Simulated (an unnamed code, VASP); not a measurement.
## Two plane-wave programs on Bi6Te

```
CELL_PARAMETERS angstrom
4.57206 0.00185 0.00139
2.26949 4.05646 0.00819
2.23844 -0.33368 13.50577
ATOMIC_POSITIONS crystal
Bi 0.30947 0.81731 0.56518
Bi 0.83589 0.60512 0.72262
Bi 0.69053 0.18269 0.43482
Bi 0.16411 0.39488 0.27738
Bi 0.54995 0.75169 0.14651
Bi 0.45005 0.24831 0.85349
Te 0.00000 0.00000 0.00000
```

Change from the starting cell: the structure that the rattled cell fell into.

Alike in both runs: functional PBE; k mesh 8 × 8 × 4; occupations gaussian, width 0.1 eV; no spin polarisation.

The unnamed code relaxed the structure, and its values are those at the end. VASP's run is a single point on that final structure, the one shown.

|  | VASP | unnamed code |
| --- | --- | --- |
| version | VASP 6.6.1 | unnamed code |
| potentials or method | VASP PAW PBE potentials, release 64 (Bi_d, Te) | scalar-relativistic, plane waves, PAW |
| plane-wave cutoff (eV) | 520 | 420 |
| valence electrons in the cell | 96 | 106 |

The unnamed code gave:

```
gap on the k mesh at the Fermi level (eV) : none
pressure (GPa)                            : 0.0
rms of the force components (eV/Å)        : 0.004
```

Q: Estimate VASP's values.

A: gap on the k mesh at the Fermi level (eV): none; pressure (GPa): 0.0; rms of the force components (eV/Å): 0.003.

A gap of «none» marks a metal or a gap that the smearing closes. With one functional, cell and mesh, what is left measures potentials, basis and numerics. VASP's potentials hold 96 valence electrons a cell and the unnamed code's 106, so a difference there can come from the potentials and not from the codes.

Spin-orbit coupling is off throughout.

How long it took:

|  | unnamed code | VASP |
| --- | --- | --- |
| wall time | 216 s | not given |
| run on | 1 thread | 4 cores (one MPI rank each) |
| processor | AMD EPYC 9R45 (Zen 5) | virtual AMD Turin |
| launch command | `dft run input.yaml --threads 1 --pin off --max-ram 2560MiB --backend cpu --events-out ev --progress --plain --runs-dir out` | `mpirun -np 4 vasp_std > vasp.out` |

Each run was timed once on a host shared with other jobs, which can slow it. The unnamed code's time covers its whole relaxation, of 4 steps. The unnamed code was a development build. These times show the scale of the cost.
